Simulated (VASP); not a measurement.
# LiMgOF (an interface model) in VASP: relaxation of the atoms with LDA

Aim: the relaxation of the atoms of LiMgOF (an interface model) with LDA.

Program: VASP 6.6.1. These are calculated values, not measurements. Logs are shortened: lines on timing, memory, paths and dates and some standing lists are left out, and cuts for length are marked.

### Step 1. The cell of the first run

The cell holds layers of an interface, 16 atoms: a = 2.853 Å, b = 2.853 Å, c = 16.146 Å, α = 90.00°, β = 90.00°, γ = 90.00°.

### Step 2. Relaxation of the atoms, LDA

INCAR reads:

```
ALGO = Normal
EDIFF = 1E-7
EDIFFG = -0.02
ENCUT = 650
GGA = CA
GGA_COMPAT = False
IBRION = 2
ISIF = 2
ISMEAR = 0
KPAR = 4
LASPH = True
LCHARG = False
LREAL = False
LWAVE = False
NELM = 120
NELMIN = 4
NSW = 70
PREC = Accurate
SIGMA = 0.05
```

KPOINTS reads:

```
k-points
0
Gamma
  8 8 2
```

POSCAR reads:

```
LiMgOF
1.0
    2.8525058686      0.0000000000      0.0000000000
    0.0000000000      2.8525058686      0.0000000000
    0.0000000000      0.0000000000     16.1463660389
Li F Mg O
4 4 4 4
Direct
    0.0000000000      0.0000000000      0.0000000000
    0.5000000000      0.5000000000      0.1187403867
    0.0000000000      0.0000000000      0.2374807734
    0.5000000000      0.5000000000      0.3562211601
    0.5000000000      0.5000000000      0.0000000000
    0.0000000000      0.0000000000      0.1187403867
    0.5000000000      0.5000000000      0.2374807734
    0.0000000000      0.0000000000      0.3562211601
    0.0000000000      0.0000000000      0.4749615468
    0.5000000000      0.5000000000      0.6062211601
    0.0000000000      0.0000000000      0.7374807734
    0.5000000000      0.5000000000      0.8687403867
    0.5000000000      0.5000000000      0.4749615468
    0.0000000000      0.0000000000      0.6062211601
    0.5000000000      0.5000000000      0.7374807734
    0.0000000000      0.0000000000      0.8687403867
```

Potentials or basis: VASP PAW LDA potentials, release 64 (Li_sv, F, Mg, O).

Command:

```
$ cat potpaw_LDA.64/Li_sv/POTCAR potpaw_LDA.64/F/POTCAR potpaw_LDA.64/Mg/POTCAR potpaw_LDA.64/O/POTCAR > POTCAR
$ mpirun -np 4 vasp_std > vasp.out
```

OUTCAR:

```text
EDIFF = 1E-7
   EDIFFG = -0.02
   ENCUT = 650
   GGA = CA
   IBRION = 2
   ISIF = 2
   ISMEAR = 0
   LASPH = True
   LREAL = False
   NELM = 120
   NELMIN = 4
   NSW = 70
   PREC = Accurate

 ion  position               nearest neighbor table
   1  0.000  0.000  0.000-   6 1.92   5 2.02   5 2.02   5 2.02   5 2.02  16 2.12  12 2.93  12 2.93
                            12 2.93  12 2.93
   2  0.500  0.500  0.119-   5 1.92   7 1.92   6 2.02   6 2.02   6 2.02   6 2.02
   3  0.000  0.000  0.237-   8 1.92   6 1.92   7 2.02   7 2.02   7 2.02   7 2.02
   4  0.500  0.500  0.356-   7 1.92  13 1.92   8 2.02   8 2.02   8 2.02   8 2.02   9 2.78   9 2.78
                             9 2.78   9 2.78
   5  0.500  0.500  0.000-   2 1.92   1 2.02   1 2.02   1 2.02   1 2.02  12 2.12
   6  0.000  0.000  0.119-   1 1.92   3 1.92   2 2.02   2 2.02   2 2.02   2 2.02
   7  0.500  0.500  0.237-   4 1.92   2 1.92   3 2.02   3 2.02   3 2.02   3 2.02
   8  0.000  0.000  0.356-   3 1.92   9 1.92   4 2.02   4 2.02   4 2.02   4 2.02
   9  0.000  0.000  0.475-   8 1.92  13 2.02  13 2.02  13 2.02  13 2.02  14 2.12   4 2.78   4 2.78
                             4 2.78   4 2.78  10 2.93  10 2.93  10 2.93  10 2.93
  10  0.500  0.500  0.606-  14 2.02  14 2.02  14 2.02  14 2.02  13 2.12  15 2.12   9 2.93   9 2.93
                             9 2.93   9 2.93  11 2.93  11 2.93  11 2.93  11 2.93
  11  0.000  0.000  0.737-  15 2.02  15 2.02  15 2.02  15 2.02  16 2.12  14 2.12  12 2.93  12 2.93
                            12 2.93  12 2.93  10 2.93  10 2.93  10 2.93  10 2.93
  12  0.500  0.500  0.869-  16 2.02  16 2.02  16 2.02  16 2.02  15 2.12   5 2.12  11 2.93  11 2.93
                            11 2.93  11 2.93   1 2.93   1 2.93   1 2.93   1 2.93
  13  0.500  0.500  0.475-   4 1.92   9 2.02   9 2.02   9 2.02   9 2.02  10 2.12
  14  0.000  0.000  0.606-  10 2.02  10 2.02  10 2.02  10 2.02   9 2.12  11 2.12
  15  0.500  0.500  0.737-  11 2.02  11 2.02  11 2.02  11 2.02  12 2.12  10 2.12
  16  0.000  0.000  0.869-  12 2.02  12 2.02  12 2.02  12 2.02  11 2.12   1 2.12

  LATTYP: Found a simple tetragonal cell.
 ALAT       =     2.8525058686
 C/A-ratio  =     5.6604146609

  Lattice vectors:

 A1 = (   2.8525058686,   0.0000000000,   0.0000000000)
 A2 = (   0.0000000000,   2.8525058686,   0.0000000000)
 A3 = (   0.0000000000,   0.0000000000,  16.1463660389)

Analysis of symmetry for initial positions (statically):
=====================================================================
 Subroutine PRICEL returns:
 Original cell was already a primitive cell.

 Routine SETGRP: Setting up the symmetry group for a
 simple tetragonal supercell.

 Subroutine GETGRP returns: Found  8 space group operations
 (whereof  8 operations were pure point group operations)
 out of a pool of 16 trial point group operations.

The static configuration has the point symmetry C_4v.

Analysis of symmetry for dynamics (positions and initial velocities):
=====================================================================
 Subroutine PRICEL returns:
 Original cell was already a primitive cell.

 Routine SETGRP: Setting up the symmetry group for a
 simple tetragonal supercell.

 Subroutine GETGRP returns: Found  8 space group operations
 (whereof  8 operations were pure point group operations)
 out of a pool of 16 trial point group operations.

The dynamic configuration has the point symmetry C_4v.

 Subroutine INISYM returns: Found  8 space group operations
 (whereof  8 operations are pure point group operations),
 and found     1 'primitive' translations

----------------------------------------------------------------------------------------

                                     Primitive cell

  volume of cell :     131.3796

  direct lattice vectors                    reciprocal lattice vectors
     2.852505869  0.000000000  0.000000000     0.350568954  0.000000000  0.000000000
     0.000000000  2.852505869  0.000000000     0.000000000  0.350568954  0.000000000
     0.000000000  0.000000000 16.146366039     0.000000000  0.000000000  0.061933440

  length of vectors
     2.852505869  2.852505869 16.146366039     0.350568954  0.350568954  0.061933440

  position of ions in fractional coordinates (direct lattice)
     0.000000000  0.000000000  0.000000000
     0.500000000  0.500000000  0.118740387
     0.000000000  0.000000000  0.237480773
     0.500000000  0.500000000  0.356221160
     0.500000000  0.500000000  0.000000000
     0.000000000  0.000000000  0.118740387
[... 8 lines left out ...]
     0.500000000  0.500000000  0.737480773
     0.000000000  0.000000000  0.868740387

  ion indices of the primitive-cell ions
   primitive index   ion index
                 1           1
                 2           2
                 3           3
                 4           4
                 5           5
                 6           6
[... 8 lines left out ...]
                15          15
                16          16

----------------------------------------------------------------------------------------

 KPOINTS: k-points

Automatic generation of k-mesh.
 Grid dimensions read from file:
 generate k-points for:    8    8    2

 Generating k-lattice:

  Cartesian coordinates                     Fractional coordinates (reciprocal lattice)
     0.043821119  0.000000000  0.000000000     0.125000000  0.000000000  0.000000000
     0.000000000  0.043821119  0.000000000     0.000000000  0.125000000  0.000000000
     0.000000000  0.000000000  0.030966720     0.000000000  0.000000000  0.500000000

  Length of vectors
     0.043821119  0.043821119  0.030966720

  Shift w.r.t. Gamma in fractional coordinates (k-lattice)
     0.000000000  0.000000000  0.000000000

 Subroutine IBZKPT returns following result:
 ===========================================

 Found     30 irreducible k-points:

 Following reciprocal coordinates:
            Coordinates               Weight
  0.000000  0.000000  0.000000      1.000000
  0.125000  0.000000  0.000000      4.000000
  0.250000  0.000000  0.000000      4.000000
  0.375000  0.000000  0.000000      4.000000
  0.500000  0.000000  0.000000      2.000000
  0.125000  0.125000  0.000000      4.000000
[... 16 lines left out ...]
  0.375000  0.125000  0.500000      8.000000
  0.500000  0.125000  0.500000      4.000000
 [... further k-points ...]
   k-points           NKPTS =     30   k-points in BZ     NKDIM =     30   number of bands    NBANDS=     45
   number of dos      NEDOS =    301   number of ions     NIONS =     16
   total plane-waves  NPLWV =  80640
   dimension x,y,z NGX =    24 NGY =   24 NGZ =  140
   dimension x,y,z NGXF=    48 NGYF=   48 NGZF=  280
   ions per type =               4   4   4   4
   NGX,Y,Z   is equivalent  to a cutoff of  13.99, 13.99, 14.41 a.u.
   NGXF,Y,Z  is equivalent  to a cutoff of  27.97, 27.97, 28.83 a.u.
 SYSTEM =  unknown system
   PREC   = accura    normal or accurate (medium, high low for compatibility)
   ISTART =      0    job   : 0-new  1-cont  2-samecut
   ICHARG =      2    charge: 1-file 2-atom 10-const
   ISPIN  =      1    spin polarized calculation?
   LNONCOLLINEAR =      F non collinear calculations
   LSORBIT =      F    spin-orbit coupling
   LASPH  =      T    aspherical Exc in radial PAW
   ENCUT  =  650.0 eV  47.77 Ry    6.91 a.u.   5.93  5.93 33.57*2*pi/ulx,y,z
   NELM   =    120;   NELMIN=  4; NELMDL= -5     # of ELM steps
   EDIFF  = 0.1E-06   stopping-criterion for ELM
   LREAL  =      F    real-space projection
   EDIFFG = -.2E-01   stopping-criterion for IOM
   NSW    =     70    number of steps for IOM
   IBRION =      2    ionic relax: 0-MD 1-quasi-New 2-CG
   NFREE  =      1    steps in history (QN), initial steepest desc. (CG)
   ISIF   =      2    stress and relaxation
   ISYM   =      2    0-nonsym 1-usesym 2-fastsym
   POTIM  = 0.5000    time-step for ionic-motion
   TEBEG  =    0.0;   TEEND  =   0.0 temperature during run
   PSTRESS=    0.0 pullay stress
   NELECT =      72.0000    total number of electrons
   NUPDOWN=      -1.0000    fix difference up-down
   EMIN   =  10.00;   EMAX   =-10.00  energy-range for DOS
   EFERMI =   0.00;   METHOD = LEGACY
   ISMEAR =     0;   SIGMA  =   0.05  broadening in eV -4-tet -1-fermi 0-gaus
   EFERMI_NEDOS =   21; number of points for ismear=-14 and -15
   IALGO  =     38    algorithm
   IMIX   =      4    mixing-type and parameters
     AMIX     =   0.40;   BMIX     =  1.00
     AMIX_MAG =   1.60;   BMIX_MAG =  1.00
  volume/ion in A,a.u.               =       8.21        55.41
  Fermi-wavevector in a.u.,A,eV,Ry     =   1.339707  2.531678 24.419924  1.794814
  Thomas-Fermi vector in A             =   2.468077
   LORBIT       =      0    0 simple, 1 ext, 2 COOP (PROOUT), +10 PAW based schemes
   GGA     = CA    functional components
   LHFCALC =     F    Hartree Fock is set to
   AEXX    =    0.0000 exact exchange contribution
   IVDW    =     0    specifies the selected vdW correction
   LEPSILON=     F    determine dielectric tensor
   LRPA    =     F    only Hartree local field effects (RPA)
 conjugate gradient relaxation of ions
 non-spin polarized calculation
 Gauss-broadening in eV      SIGMA  =   0.05
  energy-cutoff  :      650.00
  volume of cell :      131.38
 maximum number of plane-waves:      5008
 NGX is ok and might be reduce to    24
   NGX = 11   NGY = 11   NGZ = 67

--------------------------------------- Ionic step        1  -------------------------------------------

 number of electron      72.0000013 magnetization

 Free energy of the ion-electron system (eV)
  ---------------------------------------------------
  ext. energy  EPLUGINS =         0.00000000
  ---------------------------------------------------
  free energy    TOTEN  =       -95.41312339 eV

  energy without entropy =      -95.41312339  energy(sigma->0) =      -95.41312339

------------------------ aborting loop because EDIFF is reached ----------------------------------------

  FORCE on cell =-STRESS in cart. coord.  units (eV):
  Direction    XX          YY          ZZ          XY          YZ          ZX
  --------------------------------------------------------------------------------------
  -------------------------------------------------------------------------------------
  Total        2.4776102      2.4776102      0.1302355      0.0000000      0.0000000      0.0000000
  in kB       30.2145185     30.2145185      1.5882253      0.0000000      0.0000000      0.0000000
  external PRESSURE =      20.6724208 kB  Pullay stress =       0.0000000 kB
[... 131 lines left out ...]
  FREE ENERGIE OF THE ION-ELECTRON SYSTEM (eV)
  ---------------------------------------------------
  free  energy   TOTEN  =       -95.4704539993 eV

  energy  without entropy=      -95.4704539993  energy(sigma->0) =      -95.47045400

[... ionic steps 4 to 11 ...]

--------------------------------------- Ionic step       12  -------------------------------------------

 number of electron      72.0000000 magnetization

------------------------ aborting loop because EDIFF is reached ----------------------------------------

  FORCE on cell =-STRESS in cart. coord.  units (eV):
  Direction    XX          YY          ZZ          XY          YZ          ZX
  --------------------------------------------------------------------------------------
  -------------------------------------------------------------------------------------
  Total        2.4973390      2.4973390     -0.6310319      0.0000000      0.0000000      0.0000000
  in kB       30.4551118     30.4551118     -7.6954500      0.0000000      0.0000000      0.0000000
  external PRESSURE =      17.7382579 kB  Pullay stress =       0.0000000 kB
[... 85 lines left out ...]
  energy  without entropy=      -95.5055916887  energy(sigma->0) =      -95.50559169

--------------------------------------- Ionic step       14  -------------------------------------------

 number of electron      72.0000002 magnetization

 Free energy of the ion-electron system (eV)
  ---------------------------------------------------
  ext. energy  EPLUGINS =         0.00000000
  ---------------------------------------------------
  free energy    TOTEN  =       -95.50595181 eV

  energy without entropy =      -95.50595181  energy(sigma->0) =      -95.50595181

 E-fermi :   2.8804     XC(G=0): -11.4679

 val. band max:        2.6577432746   @ k =   0.0000   0.0000   0.5000
 cond. band min:       8.5082910655   @ k =   0.0000   0.0000   0.0000
 fundamental gap:      5.8505477909
 Fermi energy:         2.8804373295

 k-point     1 :       0.0000    0.0000    0.0000
  band No.  band energies     occupation
      1     -39.8205      2.00000
      2     -39.7627      2.00000
      3     -39.6572      2.00000
      4     -39.6415      2.00000
      5     -19.9448      2.00000
      6     -19.8856      2.00000
[... 1141 lines left out ...]
     44      12.9667      0.00000
     45      14.7756      0.00000

 [... further k-points ...]
[... 5 lines left out ...]
  --------------------------------------------------------------------------------------
  -------------------------------------------------------------------------------------
  Total        2.4965130      2.4965130     -0.6397849      0.0000000      0.0000000     -0.0000000
  in kB       30.4450384     30.4450384     -7.8021923      0.0000000      0.0000000     -0.0000000
  external PRESSURE =      17.6959615 kB  Pullay stress =       0.0000000 kB
[... 31 lines left out ...]
  FREE ENERGIE OF THE ION-ELECTRON SYSTEM (eV)
  ---------------------------------------------------
  free  energy   TOTEN  =       -95.5059518077 eV

  energy  without entropy=      -95.5059518076  energy(sigma->0) =      -95.50595181

 reached required accuracy - stopping structural energy minimisation
```

It took 17 min on 4 MPI ranks of AMD EPYC 7R43 (Zen 3), shared host; peak memory 0.34 GiB.

Results:

```
Free energy                  : -95.5060 eV
Energy gained by relaxing    : 5.8 meV/atom
Ionic steps                  : 14
Pressure after relaxing      : 1.8 GPa
Largest force after relaxing : 0.017 eV/Å
Band gap on the k mesh       : 5.85 eV
```

Forces on the atoms (eV/Å):
```
Li   0.000  0.000 -0.001
Li   0.000  0.000  0.011
Li   0.000  0.000 -0.002
Li   0.000  0.000  0.003
F    0.000  0.000  0.008
F    0.000  0.000 -0.009
F    0.000  0.000 -0.017
F    0.000  0.000  0.009
Mg   0.000  0.000  0.001
Mg   0.000  0.000 -0.006
Mg   0.000  0.000 -0.003
Mg   0.000  0.000  0.004
O    0.000  0.000  0.010
O    0.000  0.000 -0.001
O    0.000  0.000 -0.005
O    0.000  0.000  0.000
```

The path:
| step | energy change (eV) | largest force (eV/Å) | pressure (GPa) |
| --- | --- | --- | --- |
| 1 | 0.0000 | 1.0689 | 2.07 |
| 2 | -0.0571 | 0.4219 | 1.80 |
| 3 | -0.0573 | 0.3956 | 1.81 |
| 4 | -0.0694 | 0.1531 | 1.78 |
| 5 | -0.0715 | 0.1931 | 1.77 |
| 6 | -0.0782 | 0.1322 | 1.76 |
| 7 | -0.0823 | 0.1904 | 1.76 |
| 8 | -0.0877 | 0.1392 | 1.75 |
| 9 | -0.0888 | 0.1383 | 1.76 |
| 10 | -0.0914 | 0.0776 | 1.76 |
| 11 | -0.0914 | 0.0783 | 1.77 |
| 12 | -0.0925 | 0.0507 | 1.77 |
| 13 | -0.0925 | 0.0534 | 1.77 |
| 14 | -0.0928 | 0.0174 | 1.77 |

Final structure:
```
CELL_PARAMETERS angstrom
2.85251 0.00000 0.00000
0.00000 2.85251 0.00000
0.00000 0.00000 16.14637
ATOMIC_POSITIONS crystal
Li 0.00000 0.00000 0.99477
Li 0.50000 0.50000 0.11588
Li 0.00000 0.00000 0.23411
Li 0.50000 0.50000 0.35512
F 0.50000 0.50000 0.99743
F 0.00000 0.00000 0.11529
F 0.50000 0.50000 0.23489
F 0.00000 0.00000 0.35243
Mg 0.00000 0.00000 0.47985
Mg 0.50000 0.50000 0.60957
Mg 0.00000 0.00000 0.74043
Mg 0.50000 0.50000 0.87002
O 0.50000 0.50000 0.47835
O 0.00000 0.00000 0.60985
O 0.50000 0.50000 0.74016
O 0.00000 0.00000 0.87154
```

Levels at points of the mesh, in eV from the valence-band top:
```
           k point  band 32  band 33  band 34  band 35  band 36  band 37  band 38  band 39  band 40  band 41
(0.00, 0.00, 0.00)    -0.33    -0.27    -0.27     0.00     0.00     5.85     6.82     6.98     8.85     8.90
(0.50, 0.00, 0.00)    -0.93    -0.61    -0.61    -0.43    -0.43     7.80     7.81     8.50     8.51     8.96
(0.50, 0.50, 0.00)    -1.84    -1.55    -1.55    -1.09    -1.08     9.42     9.42    10.61    10.61    11.08
(0.00, 0.00, 0.50)    -0.33    -0.27    -0.27     0.00     0.00     5.92     6.44     7.66     7.95     9.72
(0.50, 0.00, 0.50)    -0.94    -0.61    -0.61    -0.43    -0.43     7.84     7.85     8.36     8.37     9.12
(0.50, 0.50, 0.50)    -1.84    -1.55    -1.55    -1.09    -1.08     9.42     9.42    10.61    10.61    11.08
```
